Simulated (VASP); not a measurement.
# SnO (P4/nmm) in VASP: relaxation of cell and atoms with r2SCAN+rVV10

Aim: the relaxation of cell and atoms of SnO with r2SCAN+rVV10.

All numbers are computed with VASP 6.6.1; they aren't measurements. Logs are shortened: lines on timing, memory, paths and dates and some standing lists are left out, and cuts for length are marked.

## 1. The cell of the first run

The structure is tetragonal, space group P4/nmm (No. 129). The conventional cell has a = 3.835 Å, b = 3.835 Å, c = 4.763 Å, α = 90.00°, β = 90.00°, γ = 90.00°. Within 3.0 Å of Sn (site symmetry 4mm) lie 4 O at 2.24 Å. O (site symmetry -4m2) has 4 Sn at 2.24 Å and 4 O at 2.71 Å within 3.0 Å.

## 2. Relaxation of cell and atoms, r2SCAN+rVV10

POSCAR

```
SnO
1.0
    3.8353553448      0.0000000000      0.0000000000
    0.0000000000      3.8353553448      0.0000000000
    0.0000000000      0.0000000000      4.7630256129
Sn O
2 2
Direct
    0.0000000000      0.5000000000      0.2434642741
    0.5000000000      0.0000000000      0.7565357259
    0.5000000000      0.5000000000      0.0000000000
    0.0000000000      0.0000000000      0.0000000000
```

INCAR.step1

```
ALGO = Normal
EDIFF = 1E-4
ENCUT = 600
GGA = PE
ISMEAR = -1
LASPH = T
LCHARG = F
LREAL = F
LWAVE = T
NELM = 60
PREC = Accurate
SIGMA = 0.02
```

INCAR.step2

```
ALGO = Normal
BPARAM = 11.95
CPARAM = 0.0093
EDIFF = 1E-6
EDIFFG = -0.005
ENCUT = 600
IBRION = 2
ISIF = 3
ISMEAR = -1
ISTART = 1
IVDW_NL = 2
LASPH = T
LCHARG = F
LMIXTAU = T
LREAL = F
LUSE_VDW = T
LWAVE = F
METAGGA = R2SCAN
NELM = 60
NSW = 80
PREC = Accurate
SIGMA = 0.02
```

KPOINTS

```
k-points
0
Gamma
  6 6 6
```

Potentials or basis: VASP PAW PBE potentials, release 64 (Sn_d, O).

The run is started by

```
$ cat potpaw_PBE.64/Sn_d/POTCAR potpaw_PBE.64/O/POTCAR > POTCAR
$ cp INCAR.step1 INCAR
$ mpirun -np 1 vasp_std > vasp.out
$ cp INCAR.step2 INCAR
$ mpirun -np 1 vasp_std > vasp.out
```

OUTCAR:

```text
BPARAM = 11.95
   EDIFF = 1E-6
   EDIFFG = -0.005
   ENCUT = 600
   IBRION = 2
   ISIF = 3
   ISMEAR = -1
   ISTART = 1
   IVDW_NL = 2
   LASPH = T
   LREAL = F
   METAGGA = R2SCAN
   NELM = 60
   NSW = 80
   PREC = Accurate

 ion  position               nearest neighbor table
   1  0.000  0.500  0.243-   3 2.24   4 2.24   4 2.24   3 2.24   2 3.57   2 3.57   2 3.57   2 3.57
                             2 3.65   2 3.65   2 3.65   2 3.65
   2  0.500  0.000  0.757-   3 2.24   4 2.24   3 2.24   4 2.24   1 3.57   1 3.57   1 3.57   1 3.57
                             1 3.65   1 3.65   1 3.65   1 3.65
   3  0.500  0.500  0.000-   1 2.24   2 2.24   2 2.24   1 2.24
   4  0.000  0.000  0.000-   1 2.24   2 2.24   1 2.24   2 2.24

  LATTYP: Found a simple tetragonal cell.
 ALAT       =     3.8353553448
 C/A-ratio  =     1.2418733558

  Lattice vectors:

 A1 = (   3.8353553448,   0.0000000000,   0.0000000000)
 A2 = (   0.0000000000,   3.8353553448,   0.0000000000)
 A3 = (   0.0000000000,   0.0000000000,   4.7630256129)

Analysis of symmetry for initial positions (statically):
=====================================================================
 Subroutine PRICEL returns:
 Original cell was already a primitive cell.

 Routine SETGRP: Setting up the symmetry group for a
 simple tetragonal supercell.

 Subroutine GETGRP returns: Found 16 space group operations
 (whereof  8 operations were pure point group operations)
 out of a pool of 16 trial point group operations.

The static configuration has the point symmetry D_2d.
 The point group associated with its full space group is D_4h.

Analysis of symmetry for dynamics (positions and initial velocities):
=====================================================================
 Subroutine PRICEL returns:
 Original cell was already a primitive cell.

 Routine SETGRP: Setting up the symmetry group for a
 simple tetragonal supercell.

 Subroutine GETGRP returns: Found 16 space group operations
 (whereof  8 operations were pure point group operations)
 out of a pool of 16 trial point group operations.

The dynamic configuration has the point symmetry D_2d.
 The point group associated with its full space group is D_4h.

 Subroutine INISYM returns: Found 16 space group operations
 (whereof  8 operations are pure point group operations),
 and found     1 'primitive' translations

----------------------------------------------------------------------------------------

                                     Primitive cell

  volume of cell :      70.0639

  direct lattice vectors                    reciprocal lattice vectors
     3.835355345  0.000000000  0.000000000     0.260732034  0.000000000  0.000000000
     0.000000000  3.835355345  0.000000000     0.000000000  0.260732034  0.000000000
     0.000000000  0.000000000  4.763025613     0.000000000  0.000000000  0.209950582

  length of vectors
     3.835355345  3.835355345  4.763025613     0.260732034  0.260732034  0.209950582

  position of ions in fractional coordinates (direct lattice)
     0.000000000  0.500000000  0.243464274
     0.500000000  0.000000000  0.756535726
     0.500000000  0.500000000  0.000000000
     0.000000000  0.000000000  0.000000000

  ion indices of the primitive-cell ions
   primitive index   ion index
                 1           1
                 2           2
                 3           3
                 4           4

----------------------------------------------------------------------------------------

 KPOINTS: k-points

Automatic generation of k-mesh.
 Grid dimensions read from file:
 generate k-points for:    6    6    6

 Generating k-lattice:

  Cartesian coordinates                     Fractional coordinates (reciprocal lattice)
     0.043455339  0.000000000  0.000000000     0.166666667  0.000000000  0.000000000
     0.000000000  0.043455339  0.000000000     0.000000000  0.166666667  0.000000000
     0.000000000  0.000000000  0.034991764     0.000000000  0.000000000  0.166666667

  Length of vectors
     0.043455339  0.043455339  0.034991764

  Shift w.r.t. Gamma in fractional coordinates (k-lattice)
     0.000000000  0.000000000  0.000000000

 Subroutine IBZKPT returns following result:
 ===========================================

 Found     40 irreducible k-points:

 Following reciprocal coordinates:
            Coordinates               Weight
  0.000000  0.000000  0.000000      1.000000
  0.166667  0.000000  0.000000      4.000000
  0.333333  0.000000  0.000000      4.000000
  0.500000  0.000000  0.000000      2.000000
  0.166667  0.166667  0.000000      4.000000
  0.333333  0.166667  0.000000      8.000000
[... 16 lines left out ...]
  0.333333  0.000000  0.333333      8.000000
  0.500000  0.000000  0.333333      4.000000
 [... further k-points ...]
   k-points           NKPTS =     40   k-points in BZ     NKDIM =     40   number of bands    NBANDS=     24
   number of dos      NEDOS =    301   number of ions     NIONS =      4
   total plane-waves  NPLWV =  40960
   dimension x,y,z NGX =    32 NGY =   32 NGZ =   40
   dimension x,y,z NGXF=    64 NGYF=   64 NGZF=   80
   ions per type =               2   2
   NGX,Y,Z   is equivalent  to a cutoff of  13.87, 13.87, 13.96 a.u.
   NGXF,Y,Z  is equivalent  to a cutoff of  27.74, 27.74, 27.92 a.u.
 SYSTEM =  unknown system
   PREC   = accura    normal or accurate (medium, high low for compatibility)
   ISTART =      1    job   : 0-new  1-cont  2-samecut
   ICHARG =      0    charge: 1-file 2-atom 10-const
   ISPIN  =      1    spin polarized calculation?
   LNONCOLLINEAR =      F non collinear calculations
   LSORBIT =      F    spin-orbit coupling
   LASPH  =      T    aspherical Exc in radial PAW
   ENCUT  =  600.0 eV  44.10 Ry    6.64 a.u.   7.66  7.66  9.51*2*pi/ulx,y,z
   NELM   =     60;   NELMIN=  2; NELMDL=  0     # of ELM steps
   EDIFF  = 0.1E-05   stopping-criterion for ELM
   LREAL  =      F    real-space projection
   EDIFFG = -.5E-02   stopping-criterion for IOM
   NSW    =     80    number of steps for IOM
   IBRION =      2    ionic relax: 0-MD 1-quasi-New 2-CG
   NFREE  =      1    steps in history (QN), initial steepest desc. (CG)
   ISIF   =      3    stress and relaxation
   ISYM   =      2    0-nonsym 1-usesym 2-fastsym
   POTIM  = 0.5000    time-step for ionic-motion
   TEBEG  =    0.0;   TEEND  =   0.0 temperature during run
   PSTRESS=    0.0 pullay stress
   NELECT =      40.0000    total number of electrons
   NUPDOWN=      -1.0000    fix difference up-down
   EMIN   =  10.00;   EMAX   =-10.00  energy-range for DOS
   EFERMI =   0.00;   METHOD = LEGACY
   ISMEAR =    -1;   SIGMA  =   0.02  broadening in eV -4-tet -1-fermi 0-gaus
   EFERMI_NEDOS =   21; number of points for ismear=-14 and -15
   IALGO  =     38    algorithm
   IMIX   =      4    mixing-type and parameters
     AMIX     =   0.40;   BMIX     =  1.00
     AMIX_MAG =   1.60;   BMIX_MAG =  1.00
  volume/ion in A,a.u.               =      17.52       118.20
  Fermi-wavevector in a.u.,A,eV,Ry     =   1.358095  2.566427 25.094881  1.844422
  Thomas-Fermi vector in A             =   2.484957
   LORBIT       =      0    0 simple, 1 ext, 2 COOP (PROOUT), +10 PAW based schemes
   METAGGA = R2SCAN    functional components
   LHFCALC =     F    Hartree Fock is set to
   AEXX    =    0.0000 exact exchange contribution
   IVDW_NL    =     2    kernel type
   BPARAM     =11.9500
   IVDW    =     0    specifies the selected vdW correction
   LEPSILON=     F    determine dielectric tensor
   LRPA    =     F    only Hartree local field effects (RPA)
 conjugate gradient relaxation of ions
 non-spin polarized calculation
  energy-cutoff  :      600.00
  volume of cell :       70.06
 maximum number of plane-waves:      2363
 NGX is ok and might be reduce to    32

--------------------------------------- Ionic step        1  -------------------------------------------

 number of electron      40.0000014 magnetization

 Free energy of the ion-electron system (eV)
  ---------------------------------------------------
  ext. energy  EPLUGINS =         0.00000000
  ---------------------------------------------------
  free energy    TOTEN  =       -65.82454411 eV

  energy without entropy =      -65.82434250  energy(sigma->0) =      -65.82444331

------------------------ aborting loop because EDIFF is reached ----------------------------------------

  FORCE on cell =-STRESS in cart. coord.  units (eV):
  Direction    XX          YY          ZZ          XY          YZ          ZX
  --------------------------------------------------------------------------------------
  -------------------------------------------------------------------------------------
  Total       -1.2559882     -1.2559882     -0.8756784      0.0000000     -0.0000000      0.0000000
  in kB      -28.7211631    -28.7211631    -20.0244718      0.0000000     -0.0000000      0.0000000
  external PRESSURE =     -25.8222660 kB  Pullay stress =       0.0000000 kB
[... 289 lines left out ...]
  energy  without entropy=      -65.8397724354  energy(sigma->0) =      -65.83993881

--------------------------------------- Ionic step        9  -------------------------------------------

 number of electron      40.0000021 magnetization

 Free energy of the ion-electron system (eV)
  ---------------------------------------------------
  ext. energy  EPLUGINS =         0.00000000
  ---------------------------------------------------
  free energy    TOTEN  =       -65.84012584 eV

  energy without entropy =      -65.83979403  energy(sigma->0) =      -65.83995994

 E-fermi :   7.4176     XC(G=0): -11.1378

 val. band max:        7.2928496025   @ k =   0.1667   0.0000   0.0000
 cond. band min:       7.4219412754   @ k =   0.5000   0.5000   0.0000
 fundamental gap:      0.1290916728
 Fermi energy:         7.4175830001

 k-point     1 :       0.0000    0.0000    0.0000
  band No.  band energies     occupation
      1     -15.5642      2.00000
      2     -14.9914      2.00000
      3     -14.9870      2.00000
      4     -14.9870      2.00000
      5     -14.9347      2.00000
      6     -14.9162      2.00000
[... 637 lines left out ...]
     23      13.1224      0.00000
     24      13.1224      0.00000

 [... further k-points ...]
[... 5 lines left out ...]
  --------------------------------------------------------------------------------------
  -------------------------------------------------------------------------------------
  Total        0.0046994      0.0046994     -0.0038013      0.0000000      0.0000000      0.0000000
  in kB        0.1099531      0.1099531     -0.0889404      0.0000000      0.0000000      0.0000000
  external PRESSURE =       0.0436553 kB  Pullay stress =       0.0000000 kB
[... 19 lines left out ...]
  FREE ENERGIE OF THE ION-ELECTRON SYSTEM (eV)
  ---------------------------------------------------
  free  energy   TOTEN  =       -65.8401258399 eV

  energy  without entropy=      -65.8397940336  energy(sigma->0) =      -65.83995994

 reached required accuracy - stopping structural energy minimisation
```

Wall time 57 min (1 thread of AMD EPYC 9755, shared host); peak memory 0.37 GiB.

Results:

- Free energy: -65.8401 eV
- Relaxed volume: 17.12 Å³/atom
- Relaxed cell: a = 3.797 Å, b = 3.797 Å, c = 4.750 Å, α = 90.00°, β = 90.00°, γ = 90.00°
- Space group after relaxing (to 0.1 Å): P4/nmm (No. 129)
- Energy gained by relaxing: 3.9 meV/atom
- Ionic steps: 9
- Pressure after relaxing: 0.0 GPa
- Largest force after relaxing: 0.005 eV/Å
- Band gap on the k mesh: zero (bands 20 and 21 overlap by 0.04 eV)

Forces on the atoms (eV/Å):
```
Sn   0.000  0.000  0.005
Sn   0.000  0.000 -0.005
O    0.000  0.000  0.000
O    0.000  0.000  0.000
```

The path:
```
step  energy change (eV)  largest force (eV/Å)  pressure (GPa)  volume (Å³)
   1              0.0000                0.3738           -2.58        70.06
   2              0.0036                0.5744            2.95        67.24
   3             -0.0148                0.0597           -0.09        68.70
   4             -0.0148                0.0708           -0.01        68.67
   5             -0.0154                0.0393            0.01        68.56
   6             -0.0156                0.0136            0.05        68.46
   7             -0.0156                0.0099            0.07        68.45
   8             -0.0156                0.0141           -0.08        68.53
   9             -0.0156                0.0047            0.00        68.48
```

Final structure:
```yaml
crystal:
  lattice:
    - [3.79667, 0.00000, 0.00000]
    - [0.00000, 3.79667, 0.00000]
    - [0.00000, 0.00000, 4.75048]
  atoms:
    - { symbol: Sn, position: [0.00000, 0.50000, 0.24260] }
    - { symbol: Sn, position: [0.50000, 0.00000, 0.75740] }
    - { symbol: O, position: [0.50000, 0.50000, 0.00000] }
    - { symbol: O, position: [0.00000, 0.00000, 0.00000] }
```

Caveat: semilocal functionals underestimate gaps, and a narrow one can read as zero; the PAW data sets were made with another functional, which shifts forces and pressure a little; spin-orbit coupling is left out, which moves the levels of the heavy elements.

The gap in the log of VASP goes by the Fermi energy; the results here count the filled bands.